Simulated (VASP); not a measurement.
# SnTe (Fm-3m) in VASP: further runs, part 2 of 2

VASP 6.6.1. The steps go on from the part before.

## Step 3: Single point, r2SCAN

This run uses another cell than the first one, of 32.64 Å³/atom.

File POSCAR:

```
SnTe
1.0
    0.0000000000      3.1959660000      3.1959660000
    3.1959660000      0.0000000000      3.1959660000
    3.1959660000      3.1959660000      0.0000000000
Sn Te
1 1
Direct
    0.0000000000      0.0000000000      0.0000000000
    0.5000000000      0.5000000000      0.5000000000
```

File INCAR.step1:

```
SYSTEM = SnTe
ALGO     = Normal         ! electronic algorithm
EDIFF    = 1E-5           ! SCF threshold, eV
ENCUT    = 550            ! plane-wave cutoff, eV
GGA      = PE             ! functional
GGA_COMPAT= .False.      
ISMEAR   = -1             ! smearing method
LASPH    = .True.         ! aspherical terms in the spheres
LCHARG   = .False.        ! write CHGCAR
LREAL    = .False.        ! projectors in reciprocal space
LWAVE    = .True.         ! write WAVECAR
NBANDS   = 17             ! bands
NELM     = 120            ! most SCF steps
PREC     = Accurate       ! precision mode
SIGMA    = 0.1            ! smearing width, eV
```

File INCAR.step2:

```
SYSTEM = SnTe
ALGO     = Normal         ! electronic algorithm
EDIFF    = 1E-6           ! SCF threshold, eV
ENCUT    = 550            ! plane-wave cutoff, eV
GGA_COMPAT= .False.      
ISIF     = 2              ! what is computed and relaxed
ISMEAR   = -1             ! smearing method
ISTART   = 1            
LASPH    = .True.         ! aspherical terms in the spheres
LCHARG   = .False.        ! write CHGCAR
LMIXTAU  = .True.       
LREAL    = .False.        ! projectors in reciprocal space
LWAVE    = .False.        ! write WAVECAR
METAGGA  = R2SCAN         ! meta-GGA
NBANDS   = 17             ! bands
NELM     = 120            ! most SCF steps
PREC     = Accurate       ! precision mode
SIGMA    = 0.1            ! smearing width, eV
```

File KPOINTS:

```
k-points
0
Gamma
  9 9 9
  0 0 0
```

Potentials or basis: VASP PAW PBE potentials, release 64 (Sn_d, Te).

Launch:

```bash
$ cat potpaw_PBE.64/Sn_d/POTCAR potpaw_PBE.64/Te/POTCAR > POTCAR
$ cp INCAR.step1 INCAR
$ mpirun -np 1 vasp_std > vasp.out
$ cp INCAR.step2 INCAR
$ mpirun -np 1 vasp_std > vasp.out
```

OUTCAR:

```text
SYSTEM = SnTe
   EDIFF = 1E-6
   ENCUT = 550
   ISIF = 2
   ISMEAR = -1
   ISTART = 1
   LASPH = .True.
   LREAL = .False.
   METAGGA = R2SCAN
   NELM = 120
   PREC = Accurate

 ion  position               nearest neighbor table
   1  0.000  0.000  0.000-   2 3.20   2 3.20   2 3.20   2 3.20   2 3.20   2 3.20
   2  0.500  0.500  0.500-   1 3.20   1 3.20   1 3.20   1 3.20   1 3.20   1 3.20

  LATTYP: Found a face centered cubic cell.
 ALAT       =     6.3919320000

  Lattice vectors:

 A1 = (   0.0000000000,   3.1959660000,   3.1959660000)
 A2 = (   3.1959660000,   0.0000000000,   3.1959660000)
 A3 = (   3.1959660000,   3.1959660000,   0.0000000000)

Analysis of symmetry for initial positions (statically):
=====================================================================
 Subroutine PRICEL returns:
 Original cell was already a primitive cell.

 Routine SETGRP: Setting up the symmetry group for a
 face centered cubic supercell.

 Subroutine GETGRP returns: Found 48 space group operations
 (whereof 48 operations were pure point group operations)
 out of a pool of 48 trial point group operations.

The static configuration has the point symmetry O_h .

Analysis of symmetry for dynamics (positions and initial velocities):
=====================================================================
 Subroutine PRICEL returns:
 Original cell was already a primitive cell.

 Routine SETGRP: Setting up the symmetry group for a
 face centered cubic supercell.

 Subroutine GETGRP returns: Found 48 space group operations
 (whereof 48 operations were pure point group operations)
 out of a pool of 48 trial point group operations.

The dynamic configuration has the point symmetry O_h .

 Subroutine INISYM returns: Found 48 space group operations
 (whereof 48 operations are pure point group operations),
 and found     1 'primitive' translations

----------------------------------------------------------------------------------------

                                     Primitive cell
[... 104 lines left out ...]
   EMIN   =  10.00;   EMAX   =-10.00  energy-range for DOS
   EFERMI =   0.00;   METHOD = LEGACY
   ISMEAR =    -1;   SIGMA  =   0.10  broadening in eV -4-tet -1-fermi 0-gaus
   EFERMI_NEDOS =   21; number of points for ismear=-14 and -15
   IALGO  =     38    algorithm
   IMIX   =      4    mixing-type and parameters
     AMIX     =   0.40;   BMIX     =  1.00
     AMIX_MAG =   1.60;   BMIX_MAG =  1.00
  volume/ion in A,a.u.               =      32.64       220.29
  Fermi-wavevector in a.u.,A,eV,Ry     =   1.103586  2.085474 16.570551  1.217901
  Thomas-Fermi vector in A             =   2.240046
   LORBIT       =      0    0 simple, 1 ext, 2 COOP (PROOUT), +10 PAW based schemes
   METAGGA = R2SCAN    functional components
   LHFCALC =     F    Hartree Fock is set to
   AEXX    =    0.0000 exact exchange contribution
   IVDW    =     0    specifies the selected vdW correction
   LEPSILON=     F    determine dielectric tensor
   LRPA    =     F    only Hartree local field effects (RPA)
 non-spin polarized calculation
  energy-cutoff  :      550.00
  volume of cell :       65.29
 maximum number of plane-waves:      1932
   NGX = 17   NGY = 17   NGZ = 17

 number of electron      20.0000004 magnetization

 Free energy of the ion-electron system (eV)
  ---------------------------------------------------
  ext. energy  EPLUGINS =         0.00000000
  ---------------------------------------------------
  free energy    TOTEN  =       -50.68996974 eV

  energy without entropy =      -50.68714655  energy(sigma->0) =      -50.68855815

 E-fermi :   6.4840     XC(G=0):  -9.8638

 val. band max:        6.2772541723   @ k =   0.4444   0.0000   0.0000
 cond. band min:       6.8456472222   @ k =   0.4444   0.0000   0.0000
 fundamental gap:      0.5683930499
 Fermi energy:         6.4840052721

 k-point     1 :       0.0000    0.0000    0.0000
  band No.  band energies     occupation
      1     -16.2578      2.00000
      2     -16.2578      2.00000
      3     -16.2496      2.00000
      4     -16.2496      2.00000
      5     -16.2496      2.00000
      6      -6.6899      2.00000
[... 457 lines left out ...]
      4     -16.2406      2.00000
      5     -16.2405      2.00000
      6      -5.2140      2.00000
[... 9 lines left out ...]
     16      16.9396      0.00000
     17      17.8142      0.00000

 [... further k-points ...]
[... 5 lines left out ...]
  --------------------------------------------------------------------------------------
  -------------------------------------------------------------------------------------
  Total       -0.1871398     -0.1871398     -0.1871398      0.0000000     -0.0000000      0.0000000
  in kB       -4.5924060     -4.5924060     -4.5924060      0.0000000     -0.0000000      0.0000000
  external PRESSURE =      -4.5924060 kB  Pullay stress =       0.0000000 kB

 VOLUME and BASIS-vectors are now :
 -----------------------------------------------------------------------------
  energy-cutoff  :      550.00
  volume of cell :       65.29
      direct lattice vectors                 reciprocal lattice vectors
     0.000000000  3.195966000  3.195966000    -0.156447221  0.156447221  0.156447221
     3.195966000  0.000000000  3.195966000     0.156447221 -0.156447221  0.156447221
     3.195966000  3.195966000  0.000000000     0.156447221  0.156447221 -0.156447221

 POSITION                                       TOTAL-FORCE (eV/Angst)
 -----------------------------------------------------------------------------------
      0.00000      0.00000      0.00000         0.000000      0.000000     -0.000000
      3.19597      3.19597      3.19597         0.000000      0.000000      0.000000
 -----------------------------------------------------------------------------------
    total drift:                               -0.000000      0.000000      0.000000

  FREE ENERGIE OF THE ION-ELECTRON SYSTEM (eV)
  ---------------------------------------------------
  free  energy   TOTEN  =       -50.6899697440 eV

  energy  without entropy=      -50.6871465505  energy(sigma->0) =      -50.68855815
```

OSZICAR.step1:

```text
N       E                     dE             d eps       ncg     rms          rms(c)
DAV:   1     0.125579620809E+03    0.12558E+03   -0.98094E+03  1190   0.140E+03
DAV:   2     0.389217377150E+01   -0.12169E+03   -0.11846E+03  1272   0.341E+02
DAV:   3    -0.728926031159E+01   -0.11181E+02   -0.11019E+02  1483   0.894E+01
DAV:   4    -0.761631439462E+01   -0.32705E+00   -0.32677E+00  1407   0.159E+01
DAV:   5    -0.762938047446E+01   -0.13066E-01   -0.13066E-01  1744   0.306E+00    0.416E+00
DAV:   6    -0.756469339798E+01    0.64687E-01   -0.15432E-01  1578   0.248E+00    0.261E+00
DAV:   7    -0.756591870442E+01   -0.12253E-02   -0.54568E-02  1427   0.109E+00    0.861E-01
DAV:   8    -0.756665333767E+01   -0.73463E-03   -0.70829E-03  1482   0.667E-01    0.158E-01
DAV:   9    -0.756673593742E+01   -0.82600E-04   -0.72173E-04  1672   0.242E-01    0.417E-02
DAV:  10    -0.756674453088E+01   -0.85935E-05   -0.11409E-04  1482   0.829E-02    0.207E-02
DAV:  11    -0.756675220410E+01   -0.76732E-05   -0.37477E-05  1416   0.428E-02
   1 F= -.75667522E+01 E0= -.75650972E+01  d E =-.331001E-02
```

It took 2.1 min on 1 thread of Intel Xeon 8481C, shared host; peak memory 0.24 GiB.

Results:

| Quantity | Value |
| --- | --- |
| Free energy | -50.6900 eV |
| Pressure | -0.5 GPa |

Levels at points of the mesh, in eV from the Fermi level:
| k point | band 6 | band 7 | band 8 | band 9 | band 10 | band 11 | band 12 | band 13 | band 14 | band 15 |
| --- | --- | --- | --- | --- | --- | --- | --- | --- | --- | --- |
| (0.00, 0.00, 0.00) | -13.17 | -4.91 | -2.36 | -2.36 | -2.36 | 3.35 | 3.35 | 3.35 | 5.05 | 5.05 |

Caveat: this odd mesh misses L, so gap, dielectric constants and Born charges aren't listed; the PAW data sets were made with another functional, which shifts forces and pressure a little; spin-orbit coupling is left out, which moves the levels of the heavy elements.
